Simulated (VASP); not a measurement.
The system is Rb2Ge.

```
Rb Ge
1.0
     0.00000    3.72347    3.72347
     3.72347    0.00000    3.72347
     3.72347    3.72347    0.00000
Rb Ge
2 1
Cartesian
  0.0000 0.0000 0.0000
  1.8617 1.8617 1.8617
  5.5852 5.5852 5.5852
```

The cell was generated, and may not be a known phase.

| Quantity | Value |
| --- | --- |
| Program | VASP 6.6.1 |
| Task | relaxation of cell and atoms |
| Functional | PBE |
| Potentials or basis | VASP PAW PBE potentials, release 64 (Rb_sv, Ge_d) |
| Cutoff | 500 eV |
| k mesh | 5 × 5 × 5 |
| Occupations | gaussian, width 0.2 eV |
| Spin | no spin polarisation |

At the start: pressure 6.0 GPa; volume 34.42 Å³/atom.

Q: How do energy, volume and symmetry change on relaxing?

A: Over 4 steps the energy falls by 209.1 meV/atom and the volume is 49.38 Å³/atom (+43.5 %); space group F-43m (No. 216, to 0.1 Å) before and after.

The path:
```tsv
step	energy change (eV)	largest force (eV/Å)	pressure (GPa)	volume (Å³)
1	0.0000	0.0000	5.96	103.25
2	-0.4807	0.0000	2.11	123.57
3	-0.6112	0.0000	0.58	140.17
4	-0.6273	0.0000	0.11	148.14
```

Final structure:
```
Rb Ge
1.0
     0.00000    4.19964    4.19964
     4.19964    0.00000    4.19964
     4.19964    4.19964    0.00000
Rb Ge
2 1
Direct
  0.00000 0.00000 0.00000
  0.25000 0.25000 0.25000
  0.75000 0.75000 0.75000
```

Caveat: the volume moved by over 15 % at a fixed basis, so the end points are rough.

Run time: the PBE cell relaxation behind this (3 atoms in its input) took 93 s on one MPI rank of Intel Xeon (Emerald Rapids). Launch command: `mpirun -np 1 vasp_std > vasp.out`. The host was shared, so the time is rough.
